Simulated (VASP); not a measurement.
Runs of VASP 6.6.1 on Mn. The structure is that of space group P6_3/mmc (No. 194), or close to it. The cells are those of the table. 

```csv
cell,further INCAR settings,gap on the mesh (eV),pressure (GPa)
"a = 2.484, b = 2.484, c = 4.147 Å, angles 90.0, 90.0, 120.0°, 2 atoms",ALGO = Fast; EDIFF = 1e-06; NBANDS = 20,none,(b)
"a = 2.409, b = 2.409, c = 4.026 Å, angles 90.0, 90.0, 120.0°, 2 atoms",ALGO = Fast; EDIFF = 1e-07; NBANDS = 20,none,7.0
"a = 2.558, b = 2.558, c = 4.026 Å, angles 90.0, 90.0, 120.0°, 2 atoms",ALGO = Fast; EDIFF = 1e-06; NBANDS = 20,none,-24.7
"a = 2.409, b = 2.409, c = 4.087 Å, angles 90.0, 90.0, 120.0°, 2 atoms",ALGO = Fast; EDIFF = 1e-07; NBANDS = 20,none,(c)
"a = 2.558, b = 2.558, c = 4.147 Å, angles 90.0, 90.0, 120.0°, 2 atoms",ALGO = Fast; EDIFF = 1e-07; NBANDS = 20,none,(a)
"a = 2.484, b = 2.484, c = 3.966 Å, angles 90.0, 90.0, 120.0°, 2 atoms",ALGO = Fast; EDIFF = 1e-07; NBANDS = 20,none,-7.6
"a = 2.484, b = 2.484, c = 4.087 Å, angles 90.0, 90.0, 120.0°, 2 atoms",ALGO = Fast; EDIFF = 1e-06; NBANDS = 20,none,-15.3
"a = 2.446, b = 2.446, c = 4.147 Å, angles 90.0, 90.0, 120.0°, 2 atoms",ALGO = Fast; EDIFF = 1e-06; NBANDS = 20,none,-11.0
```

Alike in all rows: task single point; level PBEsol; potentials or basis VASP PAW PBE potentials, release 64 (Mn_pv); no spin polarisation; k mesh 21 × 21 × 12; cutoff (eV) 520; smearing gaussian 0.15 eV.

Q: Estimate the missing entries.

A: (a) -30.1; (b) -18.6; (c) 2.1.

Caveats: the PAW data sets were made with another functional, which shifts forces and pressure a little; the run has no spin polarisation.

A gap of «none» marks levels without a gap at the run's occupations.

Run times: 8 timed runs behind this (PBEsol single point; inputs of 2 atoms) took 59 s to 2.8 min of wall time each (median 2.4 min), on one MPI rank of Intel Xeon 6975P-C (Granite Rapids) or Intel Xeon Platinum 8375C (Ice Lake). Launch command: `mpirun -np 1 vasp_std > vasp.out`. The hosts were shared, so the times are rough.
